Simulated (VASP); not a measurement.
# Zn4Te3O (I4/mmm) in VASP: single point with PBE

Aim: the single point of Zn4Te3O with PBE.

Program: VASP 6.6.1. These are calculated values, not measurements. Logs are shortened: lines on timing, memory, paths and dates and some standing lists are left out, and cuts for length are marked.

**1. The cell of the first run**

The structure is tetragonal, space group I4/mmm (No. 139). Conventional cell: a = 5.370 Å, b = 5.370 Å, c = 11.675 Å, α = 90.00°, β = 90.00°, γ = 90.00°. Zn (site symmetry mmm) has 4 Te at 2.69 to 2.92 Å and 2 O at 2.69 Å and 4 Zn at 3.32 Å within 3.5 Å. Within 2.6 Å of Zn (site symmetry 4mm) lie 1 O at 1.95 Å. Within 3.5 Å of Te (site symmetry 4/mmm) lie 4 Zn at 2.69 Å. Within 3.8 Å of Te (site symmetry -4m2) lie 6 Zn at 2.86 to 2.92 Å and 4 Te at 3.80 Å. O (site symmetry 4/mmm) has 6 Zn at 1.95 to 2.69 Å within 2.7 Å.

The cell was generated, and may not be a known phase.

**2. Single point, PBE**

Contents of INCAR:

```
SYSTEM = Zn4Te3O
PREC = Accurate
ENCUT = 600
EDIFF = 1E-6
ISMEAR = 0
SIGMA = 0.15
LREAL = .False.
LASPH = .True.
NELM = 120
ALGO = Normal
ISIF = 2
LWAVE = .False.
LCHARG = .False.
GGA = PE
NBANDS = 46
GGA_COMPAT = .False.
```

Contents of KPOINTS:

```
Automatic mesh
0
Gamma
  3 3 3
  0 0 0
```

Contents of POSCAR:

```
Zn4Te3O
1.0
   -2.6852167250      2.6852167250      5.8377420759
    2.6852167250     -2.6852167250      5.8377420759
    2.6852167250      2.6852167250     -5.8377420759
Zn Te O
4 3 1
Direct
    0.0000000000      0.5000000000      0.5000000000
    0.5000000000      0.0000000000      0.5000000000
    0.1666654044      0.1666654044      0.0000000000
    0.8333345956      0.8333345956      0.0000000000
    0.5000000000      0.5000000000      0.0000000000
    0.7500000000      0.2500000000      0.5000000000
    0.2500000000      0.7500000000      0.5000000000
    0.0000000000      0.0000000000      0.0000000000
```

Potentials or basis: VASP PAW PBE potentials, release 64 (Zn, Te, O).

On the command line:

```console
cat potpaw_PBE.64/Zn/POTCAR potpaw_PBE.64/Te/POTCAR potpaw_PBE.64/O/POTCAR > POTCAR
mpirun -np 1 vasp_std > vasp.out
```

OUTCAR:

```text
SYSTEM = Zn4Te3O
   PREC = Accurate
   ENCUT = 600
   EDIFF = 1E-6
   ISMEAR = 0
   LREAL = .False.
   LASPH = .True.
   NELM = 120
   ISIF = 2
   GGA = PE

 ion  position               nearest neighbor table
   1  0.000  0.500  0.500-   5 2.69   5 2.69   7 2.92   6 2.92
   2  0.500  0.000  0.500-   5 2.69   5 2.69   7 2.92   6 2.92
   3  0.167  0.167  0.000-   8 1.95   7 2.86   6 2.86   6 2.86   7 2.86
   4  0.833  0.833  0.000-   8 1.95   7 2.86   6 2.86   6 2.86   7 2.86
   5  0.500  0.500  0.000-   1 2.69   2 2.69   2 2.69   1 2.69
   6  0.750  0.250  0.500-   4 2.86   3 2.86   4 2.86   3 2.86   2 2.92   1 2.92
   7  0.250  0.750  0.500-   4 2.86   3 2.86   4 2.86   3 2.86   2 2.92   1 2.92
   8  0.000  0.000  0.000-   3 1.95   4 1.95

  LATTYP: Found a body centered tetragonal cell.
 ALAT       =     5.3704334500
 C/A-ratio  =     2.1740301338

  Lattice vectors:

 A1 = (  -2.6852167250,   2.6852167250,   5.8377420759)
 A2 = (   2.6852167250,  -2.6852167250,   5.8377420759)
 A3 = (   2.6852167250,   2.6852167250,  -5.8377420759)

Analysis of symmetry for initial positions (statically):
=====================================================================
 Subroutine PRICEL returns:
 Original cell was already a primitive cell.

 Routine SETGRP: Setting up the symmetry group for a
 body centered tetragonal supercell.

 Subroutine GETGRP returns: Found 16 space group operations
 (whereof 16 operations were pure point group operations)
 out of a pool of 16 trial point group operations.

The static configuration has the point symmetry D_4h.

Analysis of symmetry for dynamics (positions and initial velocities):
=====================================================================
 Subroutine PRICEL returns:
 Original cell was already a primitive cell.

 Routine SETGRP: Setting up the symmetry group for a
 body centered tetragonal supercell.

 Subroutine GETGRP returns: Found 16 space group operations
 (whereof 16 operations were pure point group operations)
 out of a pool of 16 trial point group operations.

The dynamic configuration has the point symmetry D_4h.

 Subroutine INISYM returns: Found 16 space group operations
 (whereof 16 operations are pure point group operations),
 and found     1 'primitive' translations

[... 90 lines left out ...]
   NSW    =      0    number of steps for IOM
   IBRION =     -1    ionic relax: 0-MD 1-quasi-New 2-CG
   NFREE  =      0    steps in history (QN), initial steepest desc. (CG)
   ISIF   =      2    stress and relaxation
   ISYM   =      2    0-nonsym 1-usesym 2-fastsym
   POTIM  = 0.5000    time-step for ionic-motion
   TEBEG  =    0.0;   TEEND  =   0.0 temperature during run
   PSTRESS=    0.0 pullay stress
   NELECT =      72.0000    total number of electrons
   NUPDOWN=      -1.0000    fix difference up-down
   EMIN   =  10.00;   EMAX   =-10.00  energy-range for DOS
   EFERMI =   0.00;   METHOD = LEGACY
   ISMEAR =     0;   SIGMA  =   0.15  broadening in eV -4-tet -1-fermi 0-gaus
   EFERMI_NEDOS =   21; number of points for ismear=-14 and -15
   IALGO  =     38    algorithm
   IMIX   =      4    mixing-type and parameters
     AMIX     =   0.40;   BMIX     =  1.00
     AMIX_MAG =   1.60;   BMIX_MAG =  1.00
  volume/ion in A,a.u.               =      21.05       142.03
  Fermi-wavevector in a.u.,A,eV,Ry     =   1.233383  2.330755 20.697625  1.521233
  Thomas-Fermi vector in A             =   2.368115
   LORBIT       =      0    0 simple, 1 ext, 2 COOP (PROOUT), +10 PAW based schemes
   GGA     = PE    functional components
   LHFCALC =     F    Hartree Fock is set to
   AEXX    =    0.0000 exact exchange contribution
   IVDW    =     0    specifies the selected vdW correction
   LEPSILON=     F    determine dielectric tensor
   LRPA    =     F    only Hartree local field effects (RPA)
 non-spin polarized calculation
 Gauss-broadening in eV      SIGMA  =   0.15
  energy-cutoff  :      600.00
  volume of cell :      168.37
 maximum number of plane-waves:      5647
   NGX = 27   NGY = 27   NGZ = 27

 number of electron      71.9999999 magnetization

 Free energy of the ion-electron system (eV)
  ---------------------------------------------------
  ext. energy  EPLUGINS =         0.00000000
  ---------------------------------------------------
  free energy    TOTEN  =       -21.27900251 eV

  energy without entropy =      -21.23928287  energy(sigma->0) =      -21.25914269

 E-fermi :   4.6869     XC(G=0): -10.1628

 val. band max:        4.6751018931   @ k =   0.3333   0.3333   0.0000
 cond. band min:       4.8743237762   @ k =  -0.3333   0.3333   0.0000
 fundamental gap:      0.1992218831
 Fermi energy:         4.6869004926

 k-point     1 :       0.0000    0.0000    0.0000
  band No.  band energies     occupation
      1     -13.0950      2.00000
      2      -7.7784      2.00000
      3      -6.3205      2.00000
      4      -5.9374      2.00000
      5      -2.7768      2.00000
      6      -2.6149      2.00000
[... 283 lines left out ...]
     45      10.5491      0.00000
     46      10.5491      0.00000

------------------------ aborting loop because EDIFF is reached ----------------------------------------

  FORCE on cell =-STRESS in cart. coord.  units (eV):
  Direction    XX          YY          ZZ          XY          YZ          ZX
  --------------------------------------------------------------------------------------
  -------------------------------------------------------------------------------------
  Total        0.0741913      0.0741913      0.6013643      0.0000000      0.0000000      0.0000000
  in kB        0.7059924      0.7059924      5.7224847      0.0000000      0.0000000      0.0000000
  external PRESSURE =       2.3781565 kB  Pullay stress =       0.0000000 kB

 VOLUME and BASIS-vectors are now :
 -----------------------------------------------------------------------------
  energy-cutoff  :      600.00
  volume of cell :      168.37
      direct lattice vectors                 reciprocal lattice vectors
    -2.685216725  2.685216725  5.837742076     0.000000000  0.186204709  0.085649553
     2.685216725 -2.685216725  5.837742076     0.186204709  0.000000000  0.085649553
     2.685216725  2.685216725 -5.837742076     0.186204709  0.186204709  0.000000000

 POSITION                                       TOTAL-FORCE (eV/Angst)
 -----------------------------------------------------------------------------------
      2.68522      0.00000      0.00000         0.000000      0.000000      0.000000
      0.00000      2.68522      0.00000         0.000000      0.000000     -0.000000
      0.00000      0.00000      1.94590        -0.000000     -0.000000      0.118824
      0.00000      0.00000      9.72958        -0.000000     -0.000000     -0.118824
      0.00000      0.00000      5.83774         0.000000      0.000000     -0.000000
      0.00000      2.68522      2.91887         0.000000      0.000000     -0.000000
      2.68522      0.00000      2.91887         0.000000      0.000000     -0.000000
      0.00000      0.00000      0.00000         0.000000      0.000000      0.000000
 -----------------------------------------------------------------------------------
    total drift:                               -0.000000     -0.000000      0.000000

  FREE ENERGIE OF THE ION-ELECTRON SYSTEM (eV)
  ---------------------------------------------------
  free  energy   TOTEN  =       -21.2790025091 eV

  energy  without entropy=      -21.2392828717  energy(sigma->0) =      -21.25914269
```

OSZICAR:

```text
N       E                     dE             d eps       ncg     rms          rms(c)
DAV:   1     0.557274353008E+03    0.55727E+03   -0.34884E+04   552   0.199E+03
DAV:   2     0.485781700719E+02   -0.50870E+03   -0.48972E+03   552   0.438E+02
DAV:   3    -0.207059853834E+02   -0.69284E+02   -0.67605E+02   612   0.144E+02
DAV:   4    -0.241784894764E+02   -0.34725E+01   -0.34484E+01   648   0.304E+01
DAV:   5    -0.242320217995E+02   -0.53532E-01   -0.53522E-01   664   0.387E+00    0.140E+01
DAV:   6    -0.213189826463E+02    0.29130E+01   -0.10414E+01   838   0.477E+01    0.975E+00
DAV:   7    -0.213105760637E+02    0.84066E-02   -0.39093E+00   610   0.124E+01    0.583E+00
DAV:   8    -0.212911090623E+02    0.19467E-01   -0.73461E-01   648   0.777E+00    0.161E+00
DAV:   9    -0.212778671974E+02    0.13242E-01   -0.76919E-02   802   0.407E+00    0.456E-01
DAV:  10    -0.212788009071E+02   -0.93371E-03   -0.21017E-02   612   0.118E+00    0.259E-01
DAV:  11    -0.212789801511E+02   -0.17924E-03   -0.26099E-03   684   0.525E-01    0.937E-02
DAV:  12    -0.212789917796E+02   -0.11629E-04   -0.39225E-04   674   0.279E-01    0.403E-02
DAV:  13    -0.212790018473E+02   -0.10068E-04   -0.74318E-05   632   0.705E-02    0.154E-02
DAV:  14    -0.212790026985E+02   -0.85115E-06   -0.15142E-05   696   0.410E-02    0.720E-03
DAV:  15    -0.212790025091E+02    0.18937E-06   -0.41481E-06   560   0.133E-02
   1 F= -.21279003E+02 E0= -.21259143E+02  d E =-.397196E-01
```

stdout:

```text
POSCAR found type information on POSCAR ZnTeO
 POSCAR found :  3 types and       8 ions
 scaLAPACK will be used
 LDA part: xc-table for (Slater+PW92), standard interpolation
 POSCAR, INCAR and KPOINTS ok, starting setup
 FFT: planning ... GRIDC
 FFT: planning ... GRID_SOFT
 FFT: planning ... GRID
 WAVECAR not read
 entering main loop
```

Run time: 2.7 min. Hardware: 1 thread of Intel Xeon 8481C, shared host; peak memory 0.41 GiB.

Results:

```
Free energy            : -21.2790 eV
Pressure               : 0.2 GPa
Largest force          : 0.119 eV/Å
Band gap on the k mesh : zero (bands 36 and 37 overlap by 0.76 eV)
```

Forces on the atoms (eV/Å):
```
Zn   0.000  0.000  0.000
Zn   0.000  0.000  0.000
Zn   0.000  0.000  0.119
Zn   0.000  0.000 -0.119
Te   0.000  0.000  0.000
Te   0.000  0.000  0.000
Te   0.000  0.000  0.000
O    0.000  0.000  0.000
```

Stress tensor (GPa, compression positive):
```
0.07 0.00 0.00
0.00 0.07 0.00
0.00 0.00 0.57
```

Levels at points of the mesh, in eV from the Fermi level:
```csv
k point,band 33,band 34,band 35,band 36,band 37,band 38,band 39,band 40
"(0.00, 0.00, 0.00)",-2.56,-1.23,-1.19,-0.57,-0.57,0.46,1.53,2.35
```

Caveat: the k points lie up to 0.43 Å⁻¹ apart, too coarse for converged energies and pressures of a metal; semilocal functionals underestimate gaps, and a narrow one can read as zero; spin-orbit coupling is left out, which moves the levels of the heavy elements.

The gap in the log of VASP goes by the Fermi energy; the results here count the filled bands.